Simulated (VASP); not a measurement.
A run of VASP 6.6.1 is set up as follows.

Contents of INCAR:

```
PREC     = Accurate       # precision mode
ENCUT    = 520            # plane-wave cutoff, eV
EDIFF    = 1E-6           # SCF threshold, eV
ISMEAR   = 0              # smearing method
SIGMA    = 0.03           # smearing width, eV
LREAL    = F              # projectors in reciprocal space
LASPH    = T              # aspherical terms in the spheres
NELM     = 120            # most SCF steps
ALGO     = Normal         # electronic algorithm
ISIF     = 2              # what is computed and relaxed
LWAVE    = F              # write WAVECAR
LCHARG   = F              # write CHGCAR
LDIPOL   = T            
IDIPOL   = 3            
DIPOL    = 0.5 0.5 0.282
GGA      = CA             # functional
NBANDS   = 26             # bands
GGA_COMPAT= F            
NELMDL   = -8
```

Contents of KPOINTS:

```
Automatic mesh
0
Gamma
  12 12 1
```

Contents of POSCAR:

```
Hf2CO2
1.0
    3.2193265544      0.0000000000      0.0000000000
   -1.6096632772      2.7880185792      0.0000000000
    0.0000000000      0.0000000000     32.9599999985
O Hf C
2 2 1
Direct
    0.6666666667      0.3333333333      0.2128668505
    0.3333333333      0.6666666667      0.3508467418
    0.3333333333      0.6666666667      0.2406126227
    0.6666666667      0.3333333333      0.3231009695
    0.0000000000      0.0000000000      0.2818567961
```

Potentials or basis: VASP PAW LDA potentials, release 64 (O, Hf_pv, C).

Run with:

```bash
$ cat potpaw_LDA.64/O/POTCAR potpaw_LDA.64/Hf_pv/POTCAR potpaw_LDA.64/C/POTCAR > POTCAR
$ mpirun -np 1 vasp_std > vasp.out
```

**Question.** What does it give for the largest force?

**Answer.** 0.147 eV/Å.

**Question.** Predict the band gap on the k mesh.

**Answer.** 0.94 eV (least direct gap 2.08 eV).

Forces in eV/Å, atoms in the order of the input:
```
O    0.000  0.000  0.147
O    0.000  0.000 -0.147
Hf   0.000  0.000 -0.123
Hf   0.000  0.000  0.123
C    0.000  0.000  0.000
```

Caveat: spin-orbit coupling is left out, which moves the levels of the heavy elements.

Time and hardware: the LDA single point behind this (5 atoms in its input) needed 3.8 min on one MPI rank of Intel Xeon 8481C. The host was shared with other jobs, which can slow a run.
